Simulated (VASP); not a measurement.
# CaSe (Pm-3m) in VASP: settings compared, part 3 of 3

VASP 6.6.1.

## 5. Single point, HSE06

File POSCAR:

```
CaSe
1.0
    3.6347849189      0.0000000000      0.0000000000
    0.0000000000      3.6347849189      0.0000000000
    0.0000000000      0.0000000000      3.6347849189
Ca Se
1 1
Direct
    0.0000000000      0.0000000000      0.0000000000
    0.5000000000      0.5000000000      0.5000000000
```

File INCAR.step1:

```
ALGO = Normal
EDIFF = 1E-5
ENCUT = 520
GGA = PE
ISIF = 2
ISMEAR = 1
LASPH = True
LCHARG = False
LREAL = False
LWAVE = True
NBANDS = 15
NELM = 60
PREC = Accurate
SIGMA = 0.5
```

File INCAR.step2:

```
ALGO = Normal
EDIFF = 1E-6
ENCUT = 520
GGA = PE
HFSCREEN = 0.2079
ISIF = 2
ISMEAR = 1
ISTART = 1
LASPH = True
LCHARG = False
LHFCALC = True
LREAL = False
LWAVE = False
NBANDS = 15
NELM = 60
PREC = Accurate
PRECFOCK = Normal
SIGMA = 0.5
```

File KPOINTS:

```
k-points
0
Gamma
  4 4 4
```

Potentials or basis: VASP PAW PBE potentials, release 64 (Ca_sv, Se).

Launch:

```bash
cat potpaw_PBE.64/Ca_sv/POTCAR potpaw_PBE.64/Se/POTCAR > POTCAR
cp INCAR.step1 INCAR
mpirun -np 1 vasp_std > vasp.out
cp INCAR.step2 INCAR
mpirun -np 1 vasp_std > vasp.out
```

OUTCAR:

```text
EDIFF = 1E-6
   ENCUT = 520
   GGA = PE
   HFSCREEN = 0.2079
   ISIF = 2
   ISMEAR = 1
   ISTART = 1
   LASPH = True
   LHFCALC = True
   LREAL = False
   NELM = 60
   PREC = Accurate
   PRECFOCK = Normal

 ion  position               nearest neighbor table
   1  0.000  0.000  0.000-
   2  0.500  0.500  0.500-

  LATTYP: Found a simple cubic cell.
 ALAT       =     3.6347849189

  Lattice vectors:

 A1 = (   3.6347849189,   0.0000000000,   0.0000000000)
 A2 = (   0.0000000000,   3.6347849189,   0.0000000000)
 A3 = (   0.0000000000,   0.0000000000,   3.6347849189)

Analysis of symmetry for initial positions (statically):
=====================================================================
 Subroutine PRICEL returns:
 Original cell was already a primitive cell.

 Routine SETGRP: Setting up the symmetry group for a
 simple cubic supercell.

 Subroutine GETGRP returns: Found 48 space group operations
 (whereof 48 operations were pure point group operations)
 out of a pool of 48 trial point group operations.

The static configuration has the point symmetry O_h .

Analysis of symmetry for dynamics (positions and initial velocities):
=====================================================================
 Subroutine PRICEL returns:
 Original cell was already a primitive cell.

 Routine SETGRP: Setting up the symmetry group for a
 simple cubic supercell.

 Subroutine GETGRP returns: Found 48 space group operations
 (whereof 48 operations were pure point group operations)
 out of a pool of 48 trial point group operations.

The dynamic configuration has the point symmetry O_h .

 Subroutine INISYM returns: Found 48 space group operations
 (whereof 48 operations are pure point group operations),
 and found     1 'primitive' translations

----------------------------------------------------------------------------------------

                                     Primitive cell

  volume of cell :      48.0215

  direct lattice vectors                    reciprocal lattice vectors
     3.634784919  0.000000000  0.000000000     0.275119442  0.000000000  0.000000000
     0.000000000  3.634784919  0.000000000     0.000000000  0.275119442  0.000000000
     0.000000000  0.000000000  3.634784919     0.000000000  0.000000000  0.275119442

  length of vectors
     3.634784919  3.634784919  3.634784919     0.275119442  0.275119442  0.275119442

  position of ions in fractional coordinates (direct lattice)
     0.000000000  0.000000000  0.000000000
     0.500000000  0.500000000  0.500000000

  ion indices of the primitive-cell ions
   primitive index   ion index
                 1           1
                 2           2

----------------------------------------------------------------------------------------

 KPOINTS: k-points

Automatic generation of k-mesh.
 Grid dimensions read from file:
 generate k-points for:    4    4    4

 Generating k-lattice:

  Cartesian coordinates                     Fractional coordinates (reciprocal lattice)
     0.068779861  0.000000000  0.000000000     0.250000000  0.000000000  0.000000000
     0.000000000  0.068779861  0.000000000     0.000000000  0.250000000  0.000000000
     0.000000000  0.000000000  0.068779861     0.000000000  0.000000000  0.250000000

[... 32 lines left out ...]
   PREC   = accura    normal or accurate (medium, high low for compatibility)
   ISTART =      1    job   : 0-new  1-cont  2-samecut
   ICHARG =      0    charge: 1-file 2-atom 10-const
   ISPIN  =      1    spin polarized calculation?
   LNONCOLLINEAR =      F non collinear calculations
   LSORBIT =      F    spin-orbit coupling
   LASPH  =      T    aspherical Exc in radial PAW
   ENCUT  =  520.0 eV  38.22 Ry    6.18 a.u.   6.76  6.76  6.76*2*pi/ulx,y,z
   NELM   =     60;   NELMIN=  2; NELMDL=  0     # of ELM steps
   EDIFF  = 0.1E-05   stopping-criterion for ELM
   LREAL  =      F    real-space projection
   EDIFFG = 0.1E-04   stopping-criterion for IOM
   NSW    =      0    number of steps for IOM
   IBRION =     -1    ionic relax: 0-MD 1-quasi-New 2-CG
   NFREE  =      0    steps in history (QN), initial steepest desc. (CG)
   ISIF   =      2    stress and relaxation
   ISYM   =      3    0-nonsym 1-usesym 2-fastsym
   POTIM  = 0.5000    time-step for ionic-motion
   TEBEG  =    0.0;   TEEND  =   0.0 temperature during run
   PSTRESS=    0.0 pullay stress
   NELECT =      16.0000    total number of electrons
   NUPDOWN=      -1.0000    fix difference up-down
   EMIN   =  10.00;   EMAX   =-10.00  energy-range for DOS
   EFERMI =   0.00;   METHOD = LEGACY
   ISMEAR =     1;   SIGMA  =   0.50  broadening in eV -4-tet -1-fermi 0-gaus
   EFERMI_NEDOS =   21; number of points for ismear=-14 and -15
   IALGO  =     38    algorithm
   IMIX   =      1    mixing-type and parameters
     AMIX     =   0.40;   BMIX     =  1.00
     AMIX_MAG =   1.60;   BMIX_MAG =  1.00
  volume/ion in A,a.u.               =      24.01       162.03
  Fermi-wavevector in a.u.,A,eV,Ry     =   1.134931  2.144709 17.525233  1.288068
  Thomas-Fermi vector in A             =   2.271635
   LORBIT       =      0    0 simple, 1 ext, 2 COOP (PROOUT), +10 PAW based schemes
   GGA     = PE    functional components
   LHFCALC =     T    Hartree Fock is set to
   PRECFOCK=normal    Normal, Fast or Accurate (Low or Medium for compatibility)
   ENCUT4O =  -1.0   cutoff for four orbital integrals eV
   NKREDX  =     1    reduce k-point grid by
   NKREDY  =     1    reduce k-point grid by
   NKREDZ  =     1    reduce k-point grid by
   AEXX    =    0.2500 exact exchange contribution
   HFSCREEN=    0.2079 screening length (either q_TF or 0.3 A-1)
   HFSCREENC=   0.2079 screening length for correlation (either q_TF or 0.3 A-1)
   ENCUTFOCK=  -1.0 apply spherical cutoff to Coloumb kernel
   IVDW    =     0    specifies the selected vdW correction
   LEPSILON=     F    determine dielectric tensor
   LRPA    =     F    only Hartree local field effects (RPA)
 non-spin polarized calculation
 Methfessel and Paxton  Order N= 1 SIGMA  =   0.50
  energy-cutoff  :      520.00
  volume of cell :       48.02
 maximum number of plane-waves:      1328
 NGX is ok and might be reduce to    28

 number of electron      16.0000007 magnetization

 Free energy of the ion-electron system (eV)
  ---------------------------------------------------
  ext. energy  EPLUGINS =         0.00000000
  ---------------------------------------------------
  free energy    TOTEN  =        -9.89002294 eV

  energy without entropy =       -9.89518804  energy(sigma->0) =       -9.89174464

 E-fermi :   4.1740     XC(G=0):  -7.9556

 val. band max:        3.8325942963   @ k =   0.5000   0.5000   0.0000
 cond. band min:       5.3746759652   @ k =   0.5000   0.5000   0.0000
 fundamental gap:      1.5420816689
 Fermi energy:         4.1739863899

 k-point     1 :       0.0000    0.0000    0.0000
  band No.  band energies     occupation
      1     -40.7832      2.00000
      2     -20.2442      2.00000
      3     -20.2442      2.00000
      4     -20.2442      2.00000
      5     -10.4293      2.00000
      6       2.8545      2.00122
      7       2.8545      2.00122
      8       2.8545      2.00122
      9       5.8491     -0.00002
     10       5.8491     -0.00002
     11       6.7436     -0.00000
     12       9.6126     -0.00000
     13       9.6126     -0.00000
     14       9.6126     -0.00000
[... 149 lines left out ...]
      2     -20.3585      2.00000
      3     -20.3585      2.00000
      4     -20.3585      2.00000
      5      -8.5966      2.00000
      6      -0.1869      2.00000
      7      -0.1869      2.00000
      8      -0.1869      2.00000
      9       8.4227     -0.00000
     10       8.4227     -0.00000
     11       8.4227     -0.00000
     12      10.8903     -0.00000
     13      10.8903     -0.00000
     14      11.1540     -0.00000
     15      11.1540     -0.00000

------------------------ aborting loop because EDIFF is reached ----------------------------------------

  FORCE on cell =-STRESS in cart. coord.  units (eV):
  Direction    XX          YY          ZZ          XY          YZ          ZX
  --------------------------------------------------------------------------------------
  -------------------------------------------------------------------------------------
  Total        0.1321637      0.1321637      0.1321637     -0.0000000     -0.0000000     -0.0000000
  in kB        4.4094720      4.4094720      4.4094720     -0.0000000     -0.0000000     -0.0000000
  external PRESSURE =       4.4094720 kB  Pullay stress =       0.0000000 kB

 VOLUME and BASIS-vectors are now :
 -----------------------------------------------------------------------------
  energy-cutoff  :      520.00
  volume of cell :       48.02
      direct lattice vectors                 reciprocal lattice vectors
     3.634784919  0.000000000  0.000000000     0.275119442  0.000000000  0.000000000
     0.000000000  3.634784919  0.000000000     0.000000000  0.275119442  0.000000000
     0.000000000  0.000000000  3.634784919     0.000000000  0.000000000  0.275119442

 POSITION                                       TOTAL-FORCE (eV/Angst)
 -----------------------------------------------------------------------------------
      0.00000      0.00000      0.00000         0.000000      0.000000      0.000000
      1.81739      1.81739      1.81739         0.000000      0.000000      0.000000
 -----------------------------------------------------------------------------------
    total drift:                                0.000000      0.000000      0.000000

  FREE ENERGIE OF THE ION-ELECTRON SYSTEM (eV)
  ---------------------------------------------------
  free  energy   TOTEN  =        -9.8900229388 eV

  energy  without entropy=       -9.8951880437  energy(sigma->0) =       -9.89174464
```

OSZICAR.step1:

```text
N       E                     dE             d eps       ncg     rms          rms(c)
DAV:   1     0.105125427997E+03    0.10513E+03   -0.75686E+03   300   0.992E+02
DAV:   2    -0.451707247865E+01   -0.10964E+03   -0.10354E+03   377   0.244E+02
DAV:   3    -0.872924478396E+01   -0.42122E+01   -0.41791E+01   399   0.446E+01
DAV:   4    -0.889602517499E+01   -0.16678E+00   -0.16674E+00   429   0.799E+00
DAV:   5    -0.889735750422E+01   -0.13323E-02   -0.13323E-02   371   0.710E-01    0.450E+00
DAV:   6    -0.873676746499E+01    0.16059E+00   -0.16396E-01   328   0.250E+00    0.262E+00
DAV:   7    -0.872316307418E+01    0.13604E-01   -0.97843E-02   392   0.206E+00    0.820E-01
DAV:   8    -0.872581582173E+01   -0.26527E-02   -0.23358E-02   321   0.105E+00    0.148E-01
DAV:   9    -0.872492968265E+01    0.88614E-03   -0.27790E-03   356   0.455E-01    0.862E-02
DAV:  10    -0.872496845988E+01   -0.38777E-04   -0.28627E-04   356   0.120E-01    0.297E-02
DAV:  11    -0.872501413928E+01   -0.45679E-04   -0.10649E-04   314   0.707E-02    0.139E-02
DAV:  12    -0.872501456721E+01   -0.42793E-06   -0.32603E-06   227   0.134E-02
   1 F= -.87250146E+01 E0= -.87281392E+01  d E =0.937405E-02
```

Run time: 7.6 min. Hardware: 1 thread of Intel Xeon Platinum 8559C (Emerald Rapids), shared host; peak memory 0.27 GiB.

Results:

* Free energy: -9.8900 eV
* Pressure: 0.4 GPa
* Band gap on the k mesh: 1.54 eV

Caveat: the k points lie up to 0.43 Å⁻¹ apart; the structure was generated, so it needn't be the stable form of CaSe; the PAW data sets were made with another functional, which shifts forces and pressure a little. A k mesh can miss the band edges.

## 6. Summary

```tsv
level	smearing	share of exact exchange	screening parameter	gap on the mesh (eV)	pressure (GPa)
PBE-based screened hybrid with 5 % exact exchange	gaussian 0.01 eV	0.05	0.1 1/Å	0.95	1.0
PBE-based screened hybrid with 50 % exact exchange	gaussian 0.01 eV	0.5	0.5 1/Å	1.51	0.2
HSE06	gaussian 0.2 eV	0.25	0.2079 1/Å	1.54	0.5
HSE06	methfessel-paxton 0.5 eV	0.25	0.2079 1/Å	1.54	0.4
```

Alike in all rows: task single point; potentials or basis VASP PAW PBE potentials, release 64 (Ca_sv, Se); no spin polarisation; cell as given; k mesh 4 × 4 × 4; cutoff (eV) 520.

Caveats: all runs use coarse meshes; the structure was generated, so it needn't be the stable form of CaSe; the PAW data sets were made with another functional, which shifts forces and pressure a little.

Absolute energies hang on the potentials; compare differences alone.
